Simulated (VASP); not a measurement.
ThTl3, 4 atoms in the cell. The structure is cubic, space group Pm-3m (No. 221). Conventional cell: a = 4.810 Å, b = 4.810 Å, c = 4.810 Å, α = 90.00°, β = 90.00°, γ = 90.00°. Within 4.5 Å of Th (site symmetry m-3m) lie 12 Tl at 3.40 Å. Tl (site symmetry 4/mmm) has 4 Th at 3.40 Å and 8 Tl at 3.40 Å within 4.5 Å. 

| Quantity | Value |
| --- | --- |
| Program | VASP 6.6.1 |
| Task | relaxation of cell and atoms |
| Functional | PBEsol |
| Potentials or basis | VASP PAW PBE potentials, release 64 (Th, Tl_d) |
| Cutoff | 600 eV |
| k mesh | 7 × 7 × 7 |
| Occupations | fermi-dirac, width 0.05 eV |
| Spin | no spin polarisation |
| Dipole correction | no |
| Further INCAR settings | ALGO = Normal; EDIFF = 1e-06; IBRION = 2; EDIFFG = -0.005; NSW = 100; ISIF = 3 |

Potentials or basis: VASP PAW PBE potentials, release 64 (Th, Tl_d).

The run is started by

```bash
$ cat potpaw_PBE.64/Th/POTCAR potpaw_PBE.64/Tl_d/POTCAR > POTCAR
$ mpirun -np 1 vasp_std > vasp.out
```

Hardware: 1 thread of AMD EPYC 9R45 (Zen 5), with other jobs on the host.

Problem. How long does it take, and how much memory?

Solution. Wall time 3.9 min on 1 thread of AMD EPYC 9R45 (Zen 5) (shared host), peak memory 0.26 GiB. Counts: scf iterations 38, k points 20, ion steps 3.
